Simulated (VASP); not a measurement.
# TlBr (Pm-3m) in VASP: notebook

Runs on TlBr. Level: PBE. Tasks: single point.

Program: VASP 6.6.1. These are calculated values, not measurements. Logs are shortened: lines on timing, memory, paths and dates and some standing lists are left out, and cuts for length are marked.

## Step 1: The cell of the first run

It takes space group Pm-3m (No. 221, cubic). The conventional cell has a = 4.058 Å, b = 4.058 Å, c = 4.058 Å, α = 90.00°, β = 90.00°, γ = 90.00°. Within 4.6 Å of Tl (site symmetry m-3m) lie 8 Br at 3.51 Å and 6 Tl at 4.06 Å. Br (site symmetry m-3m) has 8 Tl at 3.51 Å and 6 Br at 4.06 Å within 4.6 Å.

## Step 2: Single point, PBE

Contents of INCAR:

```
SYSTEM = TlBr
ALGO = Normal ; EDIFF = 1E-6
ENCUT = 500 ; GGA = PE
GGA_COMPAT = .FALSE. ; ISIF = 2
ISMEAR = -1 ; LASPH = .TRUE.
LCHARG = .FALSE. ; LREAL = .FALSE.
LWAVE = .FALSE. ; NBANDS = 17
NELM = 120 ; PREC = Accurate
SIGMA = 0.05
```

Contents of KPOINTS:

```
k-points
0
G
  7 7 7
  0 0 0
```

Contents of POSCAR:

```
TlBr
1.0
    4.0580590332      0.0000000000      0.0000000000
    0.0000000000      4.0580590332      0.0000000000
    0.0000000000      0.0000000000      4.0580590332
Tl Br
1 1
Direct
    0.0000000000      0.0000000000      0.0000000000
    0.5000000000      0.5000000000      0.5000000000
```

Potentials or basis: VASP PAW PBE potentials, release 64 (Tl_d, Br).

Started as:

```sh
cat potpaw_PBE.64/Tl_d/POTCAR potpaw_PBE.64/Br/POTCAR > POTCAR
mpirun -np 1 vasp_std > vasp.out
```

OUTCAR:

```text
SYSTEM = TlBr
   EDIFF = 1E-6
   ENCUT = 500
   GGA = PE
   ISIF = 2
   ISMEAR = -1
   LASPH = .TRUE.
   LREAL = .FALSE.
   NELM = 120
   PREC = Accurate

 ion  position               nearest neighbor table
   1  0.000  0.000  0.000-
   2  0.500  0.500  0.500-

  LATTYP: Found a simple cubic cell.
 ALAT       =     4.0580590332

  Lattice vectors:

 A1 = (   4.0580590332,   0.0000000000,   0.0000000000)
 A2 = (   0.0000000000,   4.0580590332,   0.0000000000)
 A3 = (   0.0000000000,   0.0000000000,   4.0580590332)

Analysis of symmetry for initial positions (statically):
=====================================================================
 Subroutine PRICEL returns:
 Original cell was already a primitive cell.

 Routine SETGRP: Setting up the symmetry group for a
 simple cubic supercell.

 Subroutine GETGRP returns: Found 48 space group operations
 (whereof 48 operations were pure point group operations)
 out of a pool of 48 trial point group operations.

The static configuration has the point symmetry O_h .

Analysis of symmetry for dynamics (positions and initial velocities):
=====================================================================
 Subroutine PRICEL returns:
 Original cell was already a primitive cell.

 Routine SETGRP: Setting up the symmetry group for a
 simple cubic supercell.

 Subroutine GETGRP returns: Found 48 space group operations
 (whereof 48 operations were pure point group operations)
 out of a pool of 48 trial point group operations.

The dynamic configuration has the point symmetry O_h .

 Subroutine INISYM returns: Found 48 space group operations
 (whereof 48 operations are pure point group operations),
 and found     1 'primitive' translations

----------------------------------------------------------------------------------------

                                     Primitive cell

  volume of cell :      66.8275

  direct lattice vectors                    reciprocal lattice vectors
     4.058059033  0.000000000  0.000000000     0.246423226  0.000000000  0.000000000
     0.000000000  4.058059033  0.000000000     0.000000000  0.246423226  0.000000000
     0.000000000  0.000000000  4.058059033     0.000000000  0.000000000  0.246423226

  length of vectors
     4.058059033  4.058059033  4.058059033     0.246423226  0.246423226  0.246423226

  position of ions in fractional coordinates (direct lattice)
     0.000000000  0.000000000  0.000000000
     0.500000000  0.500000000  0.500000000

  ion indices of the primitive-cell ions
   primitive index   ion index
                 1           1
                 2           2

----------------------------------------------------------------------------------------

 KPOINTS: k-points

Automatic generation of k-mesh.
 Grid dimensions read from file:
 generate k-points for:    7    7    7

 Generating k-lattice:

  Cartesian coordinates                     Fractional coordinates (reciprocal lattice)
     0.035203318  0.000000000  0.000000000     0.142857143  0.000000000  0.000000000
     0.000000000  0.035203318  0.000000000     0.000000000  0.142857143  0.000000000
     0.000000000  0.000000000  0.035203318     0.000000000  0.000000000  0.142857143

  Length of vectors
     0.035203318  0.035203318  0.035203318

  Shift w.r.t. Gamma in fractional coordinates (k-lattice)
     0.000000000  0.000000000  0.000000000

 Subroutine IBZKPT returns following result:
 ===========================================

 Found     20 irreducible k-points:

 Following reciprocal coordinates:
            Coordinates               Weight
  0.000000  0.000000  0.000000      1.000000
  0.142857  0.000000  0.000000      6.000000
  0.285714  0.000000  0.000000      6.000000
  0.428571  0.000000  0.000000      6.000000
  0.142857  0.142857  0.000000     12.000000
  0.285714  0.142857  0.000000     24.000000
[... 12 lines left out ...]
  0.428571  0.428571  0.285714     24.000000
  0.428571  0.428571  0.428571      8.000000
   k-points           NKPTS =     20   k-points in BZ     NKDIM =     20   number of bands    NBANDS=     17
   number of dos      NEDOS =    301   number of ions     NIONS =      2
   total plane-waves  NPLWV =  27000
   dimension x,y,z NGX =    30 NGY =   30 NGZ =   30
   dimension x,y,z NGXF=    60 NGYF=   60 NGZF=   60
   ions per type =               1   1
   NGX,Y,Z   is equivalent  to a cutoff of  12.29, 12.29, 12.29 a.u.
   NGXF,Y,Z  is equivalent  to a cutoff of  24.58, 24.58, 24.58 a.u.
 SYSTEM =  TlBr
   PREC   = accura    normal or accurate (medium, high low for compatibility)
   ISTART =      0    job   : 0-new  1-cont  2-samecut
   ICHARG =      2    charge: 1-file 2-atom 10-const
   ISPIN  =      1    spin polarized calculation?
   LNONCOLLINEAR =      F non collinear calculations
   LSORBIT =      F    spin-orbit coupling
   LASPH  =      T    aspherical Exc in radial PAW
   ENCUT  =  500.0 eV  36.75 Ry    6.06 a.u.   7.40  7.40  7.40*2*pi/ulx,y,z
   NELM   =    120;   NELMIN=  2; NELMDL= -5     # of ELM steps
   EDIFF  = 0.1E-05   stopping-criterion for ELM
   LREAL  =      F    real-space projection
   EDIFFG = 0.1E-04   stopping-criterion for IOM
   NSW    =      0    number of steps for IOM
   IBRION =     -1    ionic relax: 0-MD 1-quasi-New 2-CG
   NFREE  =      0    steps in history (QN), initial steepest desc. (CG)
   ISIF   =      2    stress and relaxation
   ISYM   =      2    0-nonsym 1-usesym 2-fastsym
   POTIM  = 0.5000    time-step for ionic-motion
   TEBEG  =    0.0;   TEEND  =   0.0 temperature during run
   PSTRESS=    0.0 pullay stress
   NELECT =      20.0000    total number of electrons
   NUPDOWN=      -1.0000    fix difference up-down
   EMIN   =  10.00;   EMAX   =-10.00  energy-range for DOS
   EFERMI =   0.00;   METHOD = LEGACY
   ISMEAR =    -1;   SIGMA  =   0.05  broadening in eV -4-tet -1-fermi 0-gaus
   EFERMI_NEDOS =   21; number of points for ismear=-14 and -15
   IALGO  =     38    algorithm
   IMIX   =      4    mixing-type and parameters
     AMIX     =   0.40;   BMIX     =  1.00
     AMIX_MAG =   1.60;   BMIX_MAG =  1.00
  volume/ion in A,a.u.               =      33.41       225.49
  Fermi-wavevector in a.u.,A,eV,Ry     =   1.095048  2.069341 16.315154  1.199130
  Thomas-Fermi vector in A             =   2.231364
   LORBIT       =      0    0 simple, 1 ext, 2 COOP (PROOUT), +10 PAW based schemes
   GGA     = PE    functional components
   LHFCALC =     F    Hartree Fock is set to
   AEXX    =    0.0000 exact exchange contribution
   IVDW    =     0    specifies the selected vdW correction
   LEPSILON=     F    determine dielectric tensor
   LRPA    =     F    only Hartree local field effects (RPA)
 non-spin polarized calculation
  energy-cutoff  :      500.00
  volume of cell :       66.83
 maximum number of plane-waves:      1743
 NGX is ok and might be reduce to    30
   NGX = 15   NGY = 15   NGZ = 15

 number of electron      19.9999997 magnetization

 Free energy of the ion-electron system (eV)
  ---------------------------------------------------
  ext. energy  EPLUGINS =         0.00000000
  ---------------------------------------------------
  free energy    TOTEN  =        -5.54561459 eV

  energy without entropy =       -5.54561459  energy(sigma->0) =       -5.54561459

 E-fermi :   2.7439     XC(G=0):  -8.6954

 val. band max:        1.6449094813   @ k =   0.4286   0.0000   0.0000
 cond. band min:       4.0232156274   @ k =   0.4286   0.0000   0.0000
 fundamental gap:      2.3783061460
 Fermi energy:         2.7438902154

 k-point     1 :       0.0000    0.0000    0.0000
  band No.  band energies     occupation
      1     -11.6265      2.00000
      2      -8.2233      2.00000
      3      -8.2233      2.00000
      4      -8.0745      2.00000
      5      -8.0745      2.00000
      6      -8.0745      2.00000
[... 9 lines left out ...]
     16      12.4161      0.00000
     17      15.1334      0.00000

 k-point     2 :       0.1429    0.0000    0.0000
  band No.  band energies     occupation
      1     -11.5915      2.00000
      2      -8.2218      2.00000
      3      -8.2022      2.00000
      4      -8.0836      2.00000
      5      -8.0836      2.00000
      6      -8.0737      2.00000
[... 9 lines left out ...]
     16      13.4959      0.00000
     17      14.8439      0.00000

 k-point     3 :       0.2857    0.0000    0.0000
  band No.  band energies     occupation
      1     -11.5103      2.00000
      2      -8.2184      2.00000
      3      -8.1559      2.00000
      4      -8.1040      2.00000
      5      -8.1040      2.00000
      6      -8.0718      2.00000
[... 9 lines left out ...]
     16      13.4264      0.00000
     17      14.9713      0.00000

 k-point     4 :       0.4286    0.0000    0.0000
  band No.  band energies     occupation
      1     -11.4424      2.00000
      2      -8.2156      2.00000
      3      -8.1202      2.00000
      4      -8.1202      2.00000
      5      -8.1198      2.00000
      6      -8.0704      2.00000
[... 9 lines left out ...]
     16      13.9609      0.00000
     17      15.2771      0.00000
[... 263 lines left out ...]
      1     -11.3018      2.00000
      2      -8.1547      2.00000
      3      -8.1329      2.00000
      4      -8.1061      2.00000
      5      -8.1011      2.00000
      6      -8.0661      2.00000
[... 9 lines left out ...]
     16      12.9122      0.00000
     17      16.1397      0.00000

 k-point    19 :       0.4286    0.4286    0.2857
  band No.  band energies     occupation
      1     -11.2565      2.00000
      2      -8.1578      2.00000
      3      -8.1511      2.00000
      4      -8.1248      2.00000
      5      -8.0854      2.00000
      6      -8.0424      2.00000
[... 9 lines left out ...]
     16      13.4083      0.00000
     17      16.5617      0.00000

 k-point    20 :       0.4286    0.4286    0.4286
  band No.  band energies     occupation
      1     -11.2047      2.00000
      2      -8.1743      2.00000
      3      -8.1743      2.00000
      4      -8.1588      2.00000
      5      -8.0414      2.00000
      6      -8.0414      2.00000
[... 9 lines left out ...]
     16      13.8797      0.00000
     17      17.7607      0.00000

------------------------ aborting loop because EDIFF is reached ----------------------------------------

  FORCE on cell =-STRESS in cart. coord.  units (eV):
  Direction    XX          YY          ZZ          XY          YZ          ZX
  --------------------------------------------------------------------------------------
  -------------------------------------------------------------------------------------
  Total       -0.0466316     -0.0466316     -0.0466316      0.0000000     -0.0000000      0.0000000
  in kB       -1.1179834     -1.1179834     -1.1179834      0.0000000     -0.0000000      0.0000000
  external PRESSURE =      -1.1179834 kB  Pullay stress =       0.0000000 kB

 VOLUME and BASIS-vectors are now :
 -----------------------------------------------------------------------------
  energy-cutoff  :      500.00
  volume of cell :       66.83
      direct lattice vectors                 reciprocal lattice vectors
     4.058059033  0.000000000  0.000000000     0.246423226  0.000000000  0.000000000
     0.000000000  4.058059033  0.000000000     0.000000000  0.246423226  0.000000000
     0.000000000  0.000000000  4.058059033     0.000000000  0.000000000  0.246423226

 POSITION                                       TOTAL-FORCE (eV/Angst)
 -----------------------------------------------------------------------------------
      0.00000      0.00000      0.00000         0.000000      0.000000      0.000000
      2.02903      2.02903      2.02903         0.000000      0.000000      0.000000
 -----------------------------------------------------------------------------------
    total drift:                                0.000000     -0.000000     -0.000000

  FREE ENERGIE OF THE ION-ELECTRON SYSTEM (eV)
  ---------------------------------------------------
  free  energy   TOTEN  =        -5.5456145948 eV

  energy  without entropy=       -5.5456145948  energy(sigma->0) =       -5.54561459
```

Wall time 18 s (1 thread of Intel Xeon 8259CL, shared host); peak memory 0.17 GiB.

What came out:

```
Free energy            : -5.5456 eV
Pressure               : -0.1 GPa
Band gap on the k mesh : 2.38 eV
```

Levels at points of the mesh, in eV from the valence-band top:
| k point | band 6 | band 7 | band 8 | band 9 | band 10 | band 11 | band 12 | band 13 | band 14 | band 15 |
| --- | --- | --- | --- | --- | --- | --- | --- | --- | --- | --- |
| (0.00, 0.00, 0.00) | -9.72 | -4.38 | -0.92 | -0.92 | -0.92 | 7.16 | 7.16 | 7.16 | 7.30 | 7.30 |

Caveat: spin-orbit coupling is left out, which moves the levels of the heavy elements; an odd mesh through Γ misses points on the zone boundary, where band edges can lie.

## Step 3: Single point, PBE

This run uses another cell than the first one, of 20.91 Å³/atom.

Contents of INCAR:

```
ALGO = Normal ; EDIFF = 1E-6
ENCUT = 500 ; GGA = PE
GGA_COMPAT = F ; ISIF = 2
ISMEAR = -1 ; LASPH = T
LCHARG = F ; LREAL = F
LWAVE = F ; NBANDS = 17
NELM = 120 ; PREC = Accurate
SIGMA = 0.05
```

Contents of KPOINTS:

```
k-points
0
Gamma
  7 7 7
```

Contents of POSCAR:

```
TlBr
1.0
    3.4709333725      0.0000000000      0.0000000000
    0.0000000000      3.4709333725      0.0000000000
    0.0000000000      0.0000000000      3.4709333725
Tl Br
1 1
Direct
    0.0000000000      0.0000000000      0.0000000000
    0.5000000000      0.5000000000      0.5000000000
```

Potentials or basis: VASP PAW PBE potentials, release 64 (Tl_d, Br).

Started as:

```sh
cat potpaw_PBE.64/Tl_d/POTCAR potpaw_PBE.64/Br/POTCAR > POTCAR
mpirun -np 1 vasp_std > vasp.out
```

Run time: 35 s. Hardware: 1 thread of Intel Xeon 8259CL, shared host; peak memory 0.13 GiB.

Results (log left out):

- Free energy: -4.0916 eV
- Pressure: 30.0 GPa
- Band gap on the k mesh: 0.66 eV (least direct gap 1.89 eV)

Levels at points of the mesh, in eV from the valence-band top:
```csv
k point,band 6,band 7,band 8,band 9,band 10,band 11,band 12,band 13,band 14,band 15
"(0.00, 0.00, 0.00)",-10.76,-5.32,-3.15,-3.15,-3.15,5.87,5.87,9.27,9.27,9.27
```

Caveat: the cell stands under pressure; spin-orbit coupling is left out, which moves the levels of the heavy elements; an odd mesh through Γ misses points on the zone boundary, where band edges can lie.

## Step 4: Single point, PBE

This run uses another cell than the first one, of 22.71 Å³/atom.

Contents of INCAR:

```
PREC = Accurate
ENCUT = 500
EDIFF = 1E-6
ISMEAR = -1
SIGMA = 0.05
LREAL = F
LASPH = T
NELM = 120
ALGO = Normal
ISIF = 2
LWAVE = F
LCHARG = F
GGA = PE
NBANDS = 17
GGA_COMPAT = F
```

Contents of KPOINTS:

```
Automatic mesh
0
Gamma
  7 7 7
```

Contents of POSCAR:

```
TlBr
1.0
    3.5679587095      0.0000000000      0.0000000000
    0.0000000000      3.5679587095      0.0000000000
    0.0000000000      0.0000000000      3.5679587095
Tl Br
1 1
Direct
    0.0000000000      0.0000000000      0.0000000000
    0.5000000000      0.5000000000      0.5000000000
```

Started as:

```sh
cat potpaw_PBE.64/Tl_d/POTCAR potpaw_PBE.64/Br/POTCAR > POTCAR
mpirun -np 1 vasp_std > vasp.out
```

It took 41 s on 1 thread of Intel Xeon 8259CL, shared host; peak memory 0.13 GiB.

It converged, with:

```
Free energy            : -4.6474 eV
Pressure               : 20.0 GPa
Band gap on the k mesh : 1.12 eV (least direct gap 1.90 eV)
```

Levels at points of the mesh, in eV from the valence-band top:
```
           k point  band 8  band 9  band 10  band 11  band 12  band 13
(0.00, 0.00, 0.00)   -2.69   -2.69    -2.69     6.18     6.18     8.82
```

Caveat: the cell stands under pressure; spin-orbit coupling is left out, which moves the levels of the heavy elements; an odd mesh through Γ misses points on the zone boundary, where band edges can lie.

## Step 5: The runs side by side

| cell | gap on the mesh (eV) | pressure (GPa) |
| --- | --- | --- |
| a = 4.058 Å, 2 atoms | 2.38 | -0.1 |
| a = 3.471 Å, 2 atoms | 0.66 | 30.0 |
| a = 3.568 Å, 2 atoms | 1.12 | 20.0 |

Alike in all rows: task single point; level PBE; potentials or basis VASP PAW PBE potentials, release 64 (Tl_d, Br); no spin polarisation; k mesh 7 × 7 × 7; cutoff (eV) 500; smearing fermi-dirac 0.05 eV.

Caveats: spin-orbit coupling is left out, which moves the levels of the heavy elements; an odd mesh through Γ misses points on the zone boundary, where band edges can lie; the cell stands under pressure (at least some runs).

Total energies depend on the potentials used, so only differences within one code and one set of settings carry meaning.
